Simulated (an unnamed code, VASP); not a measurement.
MgZr2H6: VASP beside the unnamed code

Contents of INCAR:

```
SYSTEM = MgZr2H6
ALGO = Normal ; EDIFF = 1E-7
EDIFFG = -0.04 ; ENCUT = 600
GGA = PE ; IBRION = 2
ISIF = 3 ; ISMEAR = 0
LASPH = .True. ; LCHARG = .False.
LREAL = .False. ; LWAVE = .False.
NELM = 100 ; NSW = 90
PREC = Accurate ; SIGMA = 0.1
```

Contents of KPOINTS:

```
k-points
0
Gamma
  3 3 4
  0 0 0
```

The input POSCAR:

```
MgZr2H6
1.0
    6.2327391500      0.0000000000      0.0000000000
   -3.1163695700      5.3977104400      0.0000000000
    0.0000000000      0.0000000000      5.2355008900
Mg Zr H
1 2 6
Direct
    0.0000000000      0.0000000000      0.5000000000
    0.3333333300      0.6666666700      0.7500000000
    0.6666666700      0.3333333300      0.2500000000
    0.8333333300      0.6666666700      0.7500000000
    0.3333333300      0.1666666700      0.7500000000
    0.8333333300      0.1666666700      0.7500000000
    0.1666666700      0.3333333300      0.2500000000
    0.6666666700      0.8333333300      0.2500000000
    0.1666666700      0.8333333300      0.2500000000
```

Input for the unnamed code:

```yaml
crystal:
  lattice:
    - [6.23273915, 0.0, 0.0]
    - [-3.11636957, 5.39771044, 0.0]
    - [0.0, 0.0, 5.23550089]
  atoms:
    - { symbol: Mg, position: [0.0, 0.0, 0.5] }
    - { symbol: Zr, position: [0.33333333, 0.66666667, 0.75] }
    - { symbol: Zr, position: [0.66666667, 0.33333333, 0.25] }
    - { symbol: H, position: [0.83333333, 0.66666667, 0.75] }
    - { symbol: H, position: [0.33333333, 0.16666667, 0.75] }
    - { symbol: H, position: [0.83333333, 0.16666667, 0.75] }
    - { symbol: H, position: [0.16666667, 0.33333333, 0.25] }
    - { symbol: H, position: [0.66666667, 0.83333333, 0.25] }
    - { symbol: H, position: [0.16666667, 0.83333333, 0.25] }
basis:
  ecutwfc: 420
kpoints:
  mp_grid: { grid: [3, 3, 4] }
hamiltonian:
  xc: pbe
scf:
  occupations: { method: gaussian, width: 0.1 }
  lower_state_search: "off"
output:
  forces: true
  stress: true
  eigenvalues: true
relax:
  adjacent_minimum: "off"
  f_tol: 0.04
  max_steps: 70
  cell: { stress_tol: 0.4 }
```

Alike in both runs: task relaxation of cell and atoms; functional PBE; k mesh 3 × 3 × 4; occupations gaussian, width 0.1 eV; no spin polarisation.

|  | VASP | unnamed code |
| --- | --- | --- |
| version | VASP 6.6.1 | unnamed code |
| potentials or method | VASP PAW PBE potentials, release 64 (Mg, Zr_sv, H), cutoff 600 eV | scalar-relativistic, plane waves, PAW |
| valence electrons in the cell | 32 | 40 |

```csv
,VASP,unnamed code,unnamed code less VASP
"gap on the k mesh at the Fermi level, each at its own relaxed structure (eV)",none,none,-
relaxed volume (Å³/atom),8.87,8.88,+0.005
relaxed length of the cell vector where the two differ most in proportion (Å),5.358,5.361,+0.0028
```

A gap of «none» marks a metal or a gap that the smearing closes. VASP's potentials hold 32 valence electrons a cell and the unnamed code's 40, so a difference there can come from the potentials and not from the codes.

The k mesh is coarse, so the values compare programs but aren't converged. Noted on VASP's run: the volume moved by over 15 %.

How long it took:

|  | VASP | unnamed code |
| --- | --- | --- |
| wall time | not given | 82 s |
| run on | 1 core | 1 thread |
| processor | Intel Xeon Platinum 8559C (Emerald Rapids) | Intel Xeon at 2.5 GHz (Skylake/Cascade Lake) |
| launch command | `mpirun -np 1 vasp_std > vasp.out` | `dft run input.yaml --threads 1 --pin off --max-ram 2560MiB --backend cpu --events-out ev --progress --plain --runs-dir out` |

Each time is that of a single run on a host shared with other jobs, which can slow it. The unnamed code's time covers its whole relaxation, of 15 steps. The unnamed code was a development build. These times show the scale of the cost.
